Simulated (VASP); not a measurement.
# Si2As3 (Pmm2) in VASP: single point with PBE

Aim: the single point of Si2As3 with PBE.

Everything below comes from runs of VASP 6.6.1. Logs are shortened: lines on timing, memory, paths and dates and some standing lists are left out, and cuts for length are marked.

## 1. The cell of the first run

It takes space group Pmm2 (No. 25, orthorhombic). Conventional cell: a = 3.366 Å, b = 3.436 Å, c = 8.201 Å, α = 90.00°, β = 90.00°, γ = 90.00°. Si (site symmetry mm2) has 8 As at 2.73 to 2.82 Å and 4 Si at 3.37 to 3.44 Å within 3.6 Å. Within 3.5 Å of Si (site symmetry mm2) lie 6 As at 2.57 to 2.71 Å and 4 Si at 3.37 to 3.44 Å. As (site symmetry mm2) has 6 Si at 2.71 to 2.82 Å and 7 As at 2.77 to 3.50 Å within 3.6 Å. Within 3.8 Å of As (site symmetry mm2) lie 6 Si at 2.73 to 3.71 Å and 7 As at 2.77 to 3.44 Å. Within 3.5 Å of As (site symmetry mm2) lie 4 Si at 2.57 Å and 8 As at 2.94 to 3.50 Å.

The cell was generated, and may not be a known phase.

## 2. Single point, PBE

The input, INCAR:

```
PREC = Accurate
ENCUT = 500
EDIFF = 1E-6
ISMEAR = 0
SIGMA = 0.2
LREAL = F
LASPH = T
NELM = 120
ALGO = Normal
ISIF = 2
LWAVE = F
LCHARG = F
GGA = PE
NBANDS = 20
GGA_COMPAT = F
```

The input, KPOINTS:

```
regular mesh
0
Gamma
  4 4 3
```

The input, POSCAR:

```
Si2As3
1.0
    3.4364539042      0.0000000000      0.0000000000
    0.0000000000      3.3662320070      0.0000000000
    0.0000000000      0.0000000000      8.2010516714
Si As
2 3
Direct
    0.0000000000      0.5000000000     -0.0312435864
    0.5000000000      0.5000000000      0.5288070996
    0.5000000000      0.0000000000      0.7881160278
    0.5000000000      0.0000000000      0.1253571556
    0.0000000000      0.0000000000      0.4169632935
```

Potentials or basis: VASP PAW PBE potentials, release 64 (Si, As).

Run with:

```console
$ cat potpaw_PBE.64/Si/POTCAR potpaw_PBE.64/As/POTCAR > POTCAR
$ mpirun -np 1 vasp_std > vasp.out
```

OUTCAR:

```text
PREC = Accurate
   ENCUT = 500
   EDIFF = 1E-6
   ISMEAR = 0
   LREAL = F
   LASPH = T
   NELM = 120
   ISIF = 2
   GGA = PE

 ion  position               nearest neighbor table
   1  0.000  0.500  0.969-   4 2.73   4 2.73   4 2.73   4 2.73   3 2.82   3 2.82   3 2.82   3 2.82

   2  0.500  0.500  0.529-   5 2.57   5 2.57   5 2.57   5 2.57   3 2.71   3 2.71
   3  0.500  0.000  0.788-   2 2.71   2 2.71   4 2.77   1 2.82   1 2.82   1 2.82   1 2.82
   4  0.500  0.000  0.125-   1 2.73   1 2.73   1 2.73   1 2.73   3 2.77
   5  0.000  0.000  0.417-   2 2.57   2 2.57   2 2.57   2 2.57

  LATTYP: Found a simple orthorhombic cell.
 ALAT       =     3.3662320070
 B/A-ratio  =     1.0208606825
 C/A-ratio  =     2.4362704812

  Lattice vectors:

 A1 = (   0.0000000000,  -3.3662320070,   0.0000000000)
 A2 = (   3.4364539042,   0.0000000000,   0.0000000000)
 A3 = (   0.0000000000,   0.0000000000,   8.2010516714)

Analysis of symmetry for initial positions (statically):
=====================================================================
 Subroutine PRICEL returns:
 Original cell was already a primitive cell.

 Routine SETGRP: Setting up the symmetry group for a
 simple orthorhombic supercell.

 Subroutine GETGRP returns: Found  4 space group operations
 (whereof  4 operations were pure point group operations)
 out of a pool of  8 trial point group operations.

The static configuration has the point symmetry C_2v.

Analysis of symmetry for dynamics (positions and initial velocities):
=====================================================================
 Subroutine PRICEL returns:
 Original cell was already a primitive cell.

 Routine SETGRP: Setting up the symmetry group for a
 simple orthorhombic supercell.

 Subroutine GETGRP returns: Found  4 space group operations
 (whereof  4 operations were pure point group operations)
 out of a pool of  8 trial point group operations.

The dynamic configuration has the point symmetry C_2v.

 Subroutine INISYM returns: Found  4 space group operations
 (whereof  4 operations are pure point group operations),
 and found     1 'primitive' translations

----------------------------------------------------------------------------------------

                                     Primitive cell

  volume of cell :      94.8690

  direct lattice vectors                    reciprocal lattice vectors
     3.436453904  0.000000000  0.000000000     0.290997647  0.000000000  0.000000000
     0.000000000  3.366232007  0.000000000     0.000000000  0.297068056  0.000000000
     0.000000000  0.000000000  8.201051671     0.000000000  0.000000000  0.121935581

  length of vectors
     3.436453904  3.366232007  8.201051671     0.290997647  0.297068056  0.121935581

  position of ions in fractional coordinates (direct lattice)
     0.000000000  0.500000000  0.968756414
     0.500000000  0.500000000  0.528807100
     0.500000000  0.000000000  0.788116028
     0.500000000  0.000000000  0.125357156
     0.000000000  0.000000000  0.416963293

  ion indices of the primitive-cell ions
   primitive index   ion index
                 1           1
                 2           2
                 3           3
                 4           4
                 5           5

----------------------------------------------------------------------------------------

 KPOINTS: regular mesh

Automatic generation of k-mesh.
 Grid dimensions read from file:
 generate k-points for:    4    4    3

 Generating k-lattice:

  Cartesian coordinates                     Fractional coordinates (reciprocal lattice)
     0.072749412  0.000000000  0.000000000     0.250000000  0.000000000  0.000000000
     0.000000000  0.074267014  0.000000000     0.000000000  0.250000000  0.000000000
     0.000000000  0.000000000  0.040645194     0.000000000  0.000000000  0.333333333

  Length of vectors
     0.072749412  0.074267014  0.040645194

  Shift w.r.t. Gamma in fractional coordinates (k-lattice)
     0.000000000  0.000000000  0.000000000

 Subroutine IBZKPT returns following result:
 ===========================================

 Found     18 irreducible k-points:

 Following reciprocal coordinates:
            Coordinates               Weight
  0.000000  0.000000  0.000000      1.000000
  0.250000  0.000000  0.000000      2.000000
  0.500000  0.000000  0.000000      1.000000
  0.000000  0.250000  0.000000      2.000000
  0.250000  0.250000  0.000000      4.000000
  0.500000  0.250000  0.000000      2.000000
[... 10 lines left out ...]
  0.250000  0.500000  0.333333      4.000000
  0.500000  0.500000  0.333333      2.000000
   k-points           NKPTS =     18   k-points in BZ     NKDIM =     18   number of bands    NBANDS=     20
   number of dos      NEDOS =    301   number of ions     NIONS =      5
   total plane-waves  NPLWV =  47040
   dimension x,y,z NGX =    28 NGY =   28 NGZ =   60
   dimension x,y,z NGXF=    56 NGYF=   56 NGZF=  120
   ions per type =               2   3
   NGX,Y,Z   is equivalent  to a cutoff of  13.55, 13.83, 12.16 a.u.
   NGXF,Y,Z  is equivalent  to a cutoff of  27.09, 27.66, 24.33 a.u.
 SYSTEM =  unknown system
   PREC   = accura    normal or accurate (medium, high low for compatibility)
   ISTART =      0    job   : 0-new  1-cont  2-samecut
   ICHARG =      2    charge: 1-file 2-atom 10-const
   ISPIN  =      1    spin polarized calculation?
   LNONCOLLINEAR =      F non collinear calculations
   LSORBIT =      F    spin-orbit coupling
   LASPH  =      T    aspherical Exc in radial PAW
   ENCUT  =  500.0 eV  36.75 Ry    6.06 a.u.   6.27  6.14 14.95*2*pi/ulx,y,z
   NELM   =    120;   NELMIN=  2; NELMDL= -5     # of ELM steps
   EDIFF  = 0.1E-05   stopping-criterion for ELM
   LREAL  =      F    real-space projection
   EDIFFG = 0.1E-04   stopping-criterion for IOM
   NSW    =      0    number of steps for IOM
   IBRION =     -1    ionic relax: 0-MD 1-quasi-New 2-CG
   NFREE  =      0    steps in history (QN), initial steepest desc. (CG)
   ISIF   =      2    stress and relaxation
   ISYM   =      2    0-nonsym 1-usesym 2-fastsym
   POTIM  = 0.5000    time-step for ionic-motion
   TEBEG  =    0.0;   TEEND  =   0.0 temperature during run
   PSTRESS=    0.0 pullay stress
   NELECT =      23.0000    total number of electrons
   NUPDOWN=      -1.0000    fix difference up-down
   EMIN   =  10.00;   EMAX   =-10.00  energy-range for DOS
   EFERMI =   0.00;   METHOD = LEGACY
   ISMEAR =     0;   SIGMA  =   0.20  broadening in eV -4-tet -1-fermi 0-gaus
   EFERMI_NEDOS =   21; number of points for ismear=-14 and -15
   IALGO  =     38    algorithm
   IMIX   =      4    mixing-type and parameters
     AMIX     =   0.40;   BMIX     =  1.00
     AMIX_MAG =   1.60;   BMIX_MAG =  1.00
  volume/ion in A,a.u.               =      18.97       128.04
  Fermi-wavevector in a.u.,A,eV,Ry     =   1.020805  1.929042 14.177850  1.042043
  Thomas-Fermi vector in A             =   2.154395
   LORBIT       =      0    0 simple, 1 ext, 2 COOP (PROOUT), +10 PAW based schemes
   GGA     = PE    functional components
   LHFCALC =     F    Hartree Fock is set to
   AEXX    =    0.0000 exact exchange contribution
   IVDW    =     0    specifies the selected vdW correction
   LEPSILON=     F    determine dielectric tensor
   LRPA    =     F    only Hartree local field effects (RPA)
 non-spin polarized calculation
 Gauss-broadening in eV      SIGMA  =   0.20
  energy-cutoff  :      500.00
  volume of cell :       94.87
 maximum number of plane-waves:      2424
 NGX is ok and might be reduce to    28

 number of electron      23.0000000 magnetization

 Free energy of the ion-electron system (eV)
  ---------------------------------------------------
  ext. energy  EPLUGINS =         0.00000000
  ---------------------------------------------------
  free energy    TOTEN  =       -22.79662551 eV

  energy without entropy =      -22.74982261  energy(sigma->0) =      -22.77322406

 E-fermi :   6.4698     XC(G=0): -10.3677

 val. band max:        6.4629278729   @ k =   0.2500   0.2500   0.3333
 cond. band min:       6.5764179920   @ k =   0.5000   0.0000   0.0000
 fundamental gap:      0.1134901191
 Fermi energy:         6.4698373009

 k-point     1 :       0.0000    0.0000    0.0000
  band No.  band energies     occupation
      1      -7.9079      2.00000
      2      -6.4774      2.00000
      3      -5.2573      2.00000
      4       0.5731      2.00000
      5       1.3410      2.00000
      6       4.1278      2.00000
[... 12 lines left out ...]
     19      12.3432      0.00000
     20      12.6195      0.00000

 k-point     2 :       0.2500    0.0000    0.0000
  band No.  band energies     occupation
      1      -7.2347      2.00000
      2      -5.8230      2.00000
      3      -4.7429      2.00000
      4      -0.8628      2.00000
      5       0.5214      2.00000
      6       2.2036      2.00000
[... 12 lines left out ...]
     19      12.4656      0.00000
     20      12.9499      0.00000

 k-point     3 :       0.5000    0.0000    0.0000
  band No.  band energies     occupation
      1      -5.9423      2.00000
      2      -4.9571      2.00000
      3      -4.0048      2.00000
      4      -2.4497      2.00000
      5      -2.3859      2.00000
      6       0.9693      2.00000
[... 12 lines left out ...]
     19      11.8946      0.00000
     20      11.9564      0.00000

 k-point     4 :       0.0000    0.2500    0.0000
  band No.  band energies     occupation
      1      -7.2228      2.00000
      2      -5.7652      2.00000
      3      -4.6723      2.00000
      4      -0.3681      2.00000
      5       0.4561      2.00000
      6       2.1408      2.00000
[... 12 lines left out ...]
     19      12.0142      0.00000
     20      12.9957      0.00000

 k-point     5 :       0.2500    0.2500    0.0000
  band No.  band energies     occupation
      1      -6.5656      2.00000
      2      -5.1381      2.00000
      3      -4.1656      2.00000
      4      -0.3994      2.00000
      5       0.0972      2.00000
      6       2.0470      2.00000
[... 12 lines left out ...]
     19      12.5019      0.00000
     20      12.6346      0.00000

 k-point     6 :       0.5000    0.2500    0.0000
  band No.  band energies     occupation
      1      -5.3406      2.00000
      2      -4.3489      2.00000
      3      -3.4340      2.00000
      4      -1.6626      2.00000
      5      -1.6610      2.00000
      6       1.6133      2.00000
[... 12 lines left out ...]
     19      12.2097      0.00000
     20      13.9470      0.00000

 k-point     7 :       0.0000    0.5000    0.0000
  band No.  band energies     occupation
      1      -6.0280      2.00000
      2      -4.4661      2.00000
      3      -3.7158      2.00000
      4      -2.9002      2.00000
      5      -1.8805      2.00000
      6       1.0105      2.00000
[... 12 lines left out ...]
     19      10.7806      0.00000
     20      11.6401      0.00000
[... 139 lines left out ...]
 k-point    14 :       0.2500    0.2500    0.3333
  band No.  band energies     occupation
      1      -6.3807      2.00000
      2      -5.7060      2.00000
      3      -3.5389      2.00000
      4      -0.5182      2.00000
      5       0.0230      2.00000
      6       1.7386      2.00000
[... 12 lines left out ...]
     19      12.4011      0.00000
     20      12.7194      0.00000

 k-point    15 :       0.5000    0.2500    0.3333
  band No.  band energies     occupation
      1      -5.2793      2.00000
      2      -4.3361      2.00000
      3      -3.7316      2.00000
      4      -1.7572      2.00000
      5      -1.0903      2.00000
      6       2.1148      2.00000
[... 12 lines left out ...]
     19      11.3874      0.00000
     20      13.8720      0.00000

 k-point    16 :       0.0000    0.5000    0.3333
  band No.  band energies     occupation
      1      -5.8437      2.00000
      2      -5.1149      2.00000
      3      -2.9887      2.00000
      4      -2.7569      2.00000
      5      -2.1629      2.00000
      6       1.3937      2.00000
[... 12 lines left out ...]
     19      11.1838      0.00000
     20      11.2786      0.00000

 k-point    17 :       0.2500    0.5000    0.3333
  band No.  band energies     occupation
      1      -5.2638      2.00000
      2      -4.5283      2.00000
      3      -2.6508      2.00000
      4      -2.0191      2.00000
      5      -1.4053      2.00000
      6       1.7191      2.00000
[... 12 lines left out ...]
     19      11.6326      0.00000
     20      13.5991      0.00000

 k-point    18 :       0.5000    0.5000    0.3333
  band No.  band energies     occupation
      1      -4.3816      2.00000
      2      -3.4016      2.00000
      3      -2.7610      2.00000
      4      -0.2817      2.00000
      5       0.4615      2.00000
      6       0.6332      2.00000
[... 12 lines left out ...]
     19      11.8803      0.00000
     20      12.8483      0.00000

------------------------ aborting loop because EDIFF is reached ----------------------------------------

  FORCE on cell =-STRESS in cart. coord.  units (eV):
  Direction    XX          YY          ZZ          XY          YZ          ZX
  --------------------------------------------------------------------------------------
  -------------------------------------------------------------------------------------
  Total        0.2647179     -0.1197247      0.5011362      0.0000000      0.0000000      0.0000000
  in kB        4.4706406     -2.0219484      8.4633482      0.0000000      0.0000000      0.0000000
  external PRESSURE =       3.6373468 kB  Pullay stress =       0.0000000 kB

 VOLUME and BASIS-vectors are now :
 -----------------------------------------------------------------------------
  energy-cutoff  :      500.00
  volume of cell :       94.87
      direct lattice vectors                 reciprocal lattice vectors
     3.436453904  0.000000000  0.000000000     0.290997647  0.000000000  0.000000000
     0.000000000  3.366232007  0.000000000     0.000000000  0.297068056  0.000000000
     0.000000000  0.000000000  8.201051671     0.000000000  0.000000000  0.121935581

 POSITION                                       TOTAL-FORCE (eV/Angst)
 -----------------------------------------------------------------------------------
      0.00000      1.68312      7.94482         0.000000      0.000000      0.027657
      1.71823      1.68312      4.33677         0.000000      0.000000      0.007307
      1.71823      0.00000      6.46338         0.000000      0.000000     -0.026665
      1.71823      0.00000      1.02806         0.000000      0.000000      0.041639
      0.00000      0.00000      3.41954         0.000000      0.000000     -0.049938
 -----------------------------------------------------------------------------------
    total drift:                                0.000000     -0.000000     -0.000127

  FREE ENERGIE OF THE ION-ELECTRON SYSTEM (eV)
  ---------------------------------------------------
  free  energy   TOTEN  =       -22.7966255060 eV

  energy  without entropy=      -22.7498226095  energy(sigma->0) =      -22.77322406
```

Run time: 43 s. Hardware: 1 thread of Intel Xeon (Emerald Rapids), shared host; peak memory 0.2 GiB.

Results:

| Quantity | Value |
| --- | --- |
| Free energy | -22.7966 eV |
| Pressure | 0.4 GPa |
| Largest force | 0.050 eV/Å |
| Band gap on the k mesh | zero (an odd number of electrons rules out a gap without spin polarisation) |

Forces in eV/Å, atoms in the order of the input:
```
Si   0.000  0.000  0.028
Si   0.000  0.000  0.007
As   0.000  0.000 -0.027
As   0.000  0.000  0.042
As   0.000  0.000 -0.050
```

Caveat: the k points lie up to 0.47 Å⁻¹ apart, too coarse for converged energies and pressures of a metal; an odd number of electrons without spin polarisation forces a metal; a magnetic or distorted state may lie lower.

The gap in the log of VASP goes by the Fermi energy; the results here count the filled bands.